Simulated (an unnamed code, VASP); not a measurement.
# Two plane-wave programs on TiO2

File INCAR:

```
PREC = Accurate
ENCUT = 520
EDIFF = 1E-6
ISMEAR = -1
SIGMA = 0.05
LREAL = F
LASPH = T
NELM = 80
ALGO = Normal
ISIF = 2
LWAVE = F
LCHARG = F
GGA = PE
NBANDS = 60
```

File KPOINTS:

```
Automatic mesh
0
Gamma
  5 5 5
```

Contents of POSCAR:

```
TiO2
1.0
   -4.3507577183      4.3507577183      1.8875555959
    4.3507577183     -4.3507577183      1.8875555959
    4.3507577183      4.3507577183     -1.8875555959
Ti O
4 8
Direct
    0.2922817050      0.9971447550      0.2894264600
    0.0028552450      0.2922817050      0.2951369500
    0.9971447550      0.7077182950      0.7048630500
    0.7077182950      0.0028552450      0.7105735400
    0.4988638250      0.8492152850      0.3480791100
    0.1616620200      0.1596026000      0.3212646200
    0.1507847150      0.4988638250      0.6496485400
    0.1596026000      0.8383379800      0.9979405800
    0.8403974000      0.1616620200      0.0020594200
    0.8492152850      0.5011361750      0.3503514600
    0.8383379800      0.8403974000      0.6787353800
    0.5011361750      0.1507847150      0.6519208900
```

The input input.yaml:

```yaml
crystal:
  lattice:
    - [-4.3507577183, 4.3507577183, 1.8875555959]
    - [4.3507577183, -4.3507577183, 1.8875555959]
    - [4.3507577183, 4.3507577183, -1.8875555959]
  atoms:
    - { symbol: Ti, position: [0.292281705, 0.997144755, 0.28942646] }
    - { symbol: Ti, position: [0.002855245, 0.292281705, 0.29513695] }
    - { symbol: Ti, position: [0.997144755, 0.707718295, 0.70486305] }
    - { symbol: Ti, position: [0.707718295, 0.002855245, 0.71057354] }
    - { symbol: O, position: [0.498863825, 0.849215285, 0.34807911] }
    - { symbol: O, position: [0.16166202, 0.1596026, 0.32126462] }
    - { symbol: O, position: [0.150784715, 0.498863825, 0.64964854] }
    - { symbol: O, position: [0.1596026, 0.83833798, 0.99794058] }
    - { symbol: O, position: [0.8403974, 0.16166202, 0.00205942] }
    - { symbol: O, position: [0.849215285, 0.501136175, 0.35035146] }
    - { symbol: O, position: [0.83833798, 0.8403974, 0.67873538] }
    - { symbol: O, position: [0.501136175, 0.150784715, 0.65192089] }
hamiltonian:
  xc: pbe
  pseudopotentials: { kind: paw }
kpoints:
  mp_grid: { grid: [5, 5, 5] }
scf:
  occupations: { method: fermi_dirac, width: 0.05 }
output:
  forces: true
  stress: true
  eigenvalues: true
  write_density: true
  write_potential: true
  elf: true
  volumetric_format: npy
```

Alike in both runs: task single point; functional PBE; k mesh 5 × 5 × 5; occupations fermi-dirac, width 0.05 eV; no spin polarisation.

|  | VASP | unnamed code |
| --- | --- | --- |
| version | VASP 6.6.1 | unnamed code |
| potentials or method | VASP PAW PBE potentials, release 64 (Ti_sv, O) | unnamed-code PAW |
| plane-wave cutoff (eV) | 520 | 420 |
| valence electrons in the cell | 96 | 96 |

```tsv
	VASP	unnamed code	unnamed code less VASP
gap on the k mesh at the Fermi level (eV)	1.70	1.72	+0.019
least direct gap on the mesh (eV)	2.31	2.33	+0.019
pressure (GPa)	3.8	3.2	-0.63
traceless stress, the component that is largest in VASP (GPa)	0.13	0.25	+0.119
rms of the force components (eV/Å)	0.049	0.074	+0.0248
```

Atom by atom the forces differ by 0.028 eV/Å (rms over components).

Noted on the unnamed code's run: odd divisions of the mesh miss points on the zone boundary, where band edges often lie, so the gap on the mesh can be too wide.

Run times:

- unnamed code: 3.7 s of wall time on 4 threads of an Arm Neoverse V2, started by `dft run input.yaml --threads 4 --pin off --max-ram 11264MiB --backend cpu --events-out ev --progress --plain --runs-dir out`.

Each run was timed once on a shared host, so it is rough. A time includes anything else that the run computed. The unnamed code was a development build.
